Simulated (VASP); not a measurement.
Ru: elastic constants with LDA

Ru:

```xyz
2
Lattice="2.6710 0.0000 0.0000 -1.3355 2.3132 0.0000 0.0000 0.0000 4.2158" Properties=species:S:1:pos:R:3 pbc="T T T"
Ru    0.0000    1.5421    1.0540
Ru    1.3355    0.7711    3.1619
```

```
Program                   : VASP 6.6.1
Task                      : elastic constants
Functional                : LDA
Potentials or basis       : VASP PAW LDA potentials, release 64 (Ru_pv)
Cutoff                    : 500 eV
k mesh                    : 20 × 20 × 12
Occupations               : fermi-dirac, width 0.1 eV
Spin                      : no spin polarisation
Dipole correction         : no
Ions in elastic constants : relaxed
Further INCAR settings    : ALGO = Normal; EDIFF = 1e-08; IBRION = 6; POTIM = 0.015; NSW = 1; ISIF = 3
```

* Voigt bulk modulus: 381 GPa
* Highest phonon frequency at Γ: 278 cm⁻¹

Phonon frequencies in cm⁻¹ (negative: imaginary):
| q point | frequencies |
| --- | --- |
| (0.000, 0.000, 0.000) | 0 0 0 209 209 278 |

Elastic tensor in Voigt notation (GPa, in the Cartesian axes of the cell as first typed):
```
680 227 213   0   0   0
227 680 213   0   0   0
213 213 765   0   0   0
  0   0   0 218   0   0
  0   0   0   0 218   0
  0   0   0   0   0 227
```

Clamped-ion elastic tensor (GPa):
```
687 220 213   0   0   0
220 687 213   0   0   0
213 213 765   0   0   0
  0   0   0 218   0   0
  0   0   0   0 218   0
  0   0   0   0   0 233
```

Run time: 6.8 min on 4 MPI ranks on Intel(R) Xeon(R) 6975P-C (Granite Rapids), on a shared host, peak memory 0.92 GiB a rank.

Pressure term: the cell is under a pressure of 3.0 GPa, the mean of the first three numbers on the first "in kB" line of OUTCAR. By convention, VASP's IBRION = 6 tables give the curvature of the energy in logarithmic strain, while the moduli and stability follow from the slopes of stress against strain. In a stressed cell the two differ by the pressure in the nine constants of the upper-left block (C11, C12, …, C33). So 3.0 GPa was added to those nine, and the others, such as C44, are unchanged. That makes C11 680 GPa in place of 677, and the Voigt bulk modulus 381 GPa in place of 378.

Caveat: the cell is under stress, which shifts elastic constants.
